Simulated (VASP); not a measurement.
Crystal: SiC.

```
Si C
1.0
     3.09500    0.00000    0.00000
    -1.54750    2.68035    0.00000
     0.00000    0.00000   15.17000
Si C
6 6
Direct
  0.00000 0.00000 0.12500
  0.00000 0.00000 0.62500
  0.33333 0.66667 0.29170
  0.66667 0.33333 0.79170
  0.33333 0.66667 0.95830
  0.66667 0.33333 0.45830
  0.00000 0.00000 0.00000
  0.00000 0.00000 0.50000
  0.33333 0.66667 0.16670
  0.66667 0.33333 0.66670
  0.33333 0.66667 0.83330
  0.66667 0.33333 0.33330
```

* Program: VASP 6.6.1
* Task: relaxation of cell and atoms
* Functional: PBE
* Dispersion: D3(BJ)
* Potentials or basis: VASP PAW PBE potentials, release 64 (Si, C)
* Cutoff: 600 eV
* k mesh: 12 × 12 × 2
* Occupations: gaussian, width 0.02 eV
* Spin: no spin polarisation

At the start: pressure -4.5 GPa; volume 10.49 Å³/atom.

Question: How do energy, volume and symmetry change on relaxing?

Answer: Over 9 steps the energy falls by 3.2 meV/atom and the volume is 10.27 Å³/atom (-2.1 %); space group P6_3mc (No. 186, to 0.1 Å) before and after.

The path:
```
step  energy change (eV)  largest force (eV/Å)  pressure (GPa)  volume (Å³)
   1              0.0000                0.1415           -4.50       125.85
   2              0.0029                0.1202            5.02       120.56
   3             -0.0387                0.0268           -0.01       123.21
   4             -0.0387                0.0285            0.08       123.16
   5             -0.0388                0.0146            0.10       123.15
   6             -0.0388                0.0152            0.10       123.15
   7             -0.0388                0.0073           -0.08       123.25
   8             -0.0388                0.0026            0.00       123.21
   9             -0.0388                0.0017           -0.01       123.21
```

Final structure:
```
CELL_PARAMETERS angstrom
3.07216 0.00000 0.00000
-1.53608 2.66056 0.00000
0.00000 0.00000 15.07399
ATOMIC_POSITIONS crystal
Si 0.00000 0.00000 0.12503
Si 0.00000 0.00000 0.62503
Si 0.33333 0.66667 0.29182
Si 0.66667 0.33333 0.79182
Si 0.33333 0.66667 0.95831
Si 0.66667 0.33333 0.45831
C 0.00000 0.00000 0.99970
C 0.00000 0.00000 0.49970
C 0.33333 0.66667 0.16683
C 0.66667 0.33333 0.66683
C 0.33333 0.66667 0.83332
C 0.66667 0.33333 0.33332
```

Cost: the PBE+D3(BJ) cell relaxation behind this (12 atoms in its input) took 20 min on one MPI rank of virtual AMD Turin. Launch command: `mpirun -np 1 vasp_std > vasp.out`. The host was shared, so the time is rough.
